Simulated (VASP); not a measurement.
Set up this calculation in VASP 6.6.1, as the native input.

```
Task                   : single point
Functional             : PBE
Potentials or basis    : VASP PAW PBE potentials, release 64 (Sr_sv)
Cutoff                 : 520 eV
k mesh                 : 10 × 10 × 5
Occupations            : fermi-dirac, width 0.1 eV
Spin                   : no spin polarisation
Dipole correction      : no
Further INCAR settings : ALGO = Normal; EDIFF = 1e-06; NBANDS = 17
```

The structure of Sr lies in POSCAR:

```
Sr
1.0
    4.2715452147      0.0000000000      0.0000000000
   -2.1357726073      3.6992666694      0.0000000000
    0.0000000000      0.0000000000      6.9994882487
Sr
2
Direct
    0.3333333333      0.6666666667      0.2500000000
    0.6666666667      0.3333333333      0.7500000000
```

This isn't the form of Sr at room conditions, which is fcc.

The input as run:

INCAR

```
SYSTEM = Sr
PREC = Accurate
ENCUT = 520
EDIFF = 1E-6
ISMEAR = -1
SIGMA = 0.1
LREAL = .False.
LASPH = .True.
NELM = 60
ALGO = Normal
ISIF = 2
LWAVE = .False.
LCHARG = .False.
GGA = PE
NBANDS = 17
```

KPOINTS

```
Automatic mesh
0
Gamma
  10 10 5
  0 0 0
```

Potentials or basis: VASP PAW PBE potentials, release 64 (Sr_sv).

Command:

```console
$ cat potpaw_PBE.64/Sr_sv/POTCAR > POTCAR
$ mpirun -np 1 vasp_std > vasp.out
```

It gave:

The pressure is 0.0 GPa and the band gap on the k mesh is zero (bands 10 and 11 overlap by 0.13 eV).

Wall time 29 s on 1 thread of AMD EPYC 9R45 96-Core Processor (Zen 5), on a shared host, peak memory 0.22 GiB.
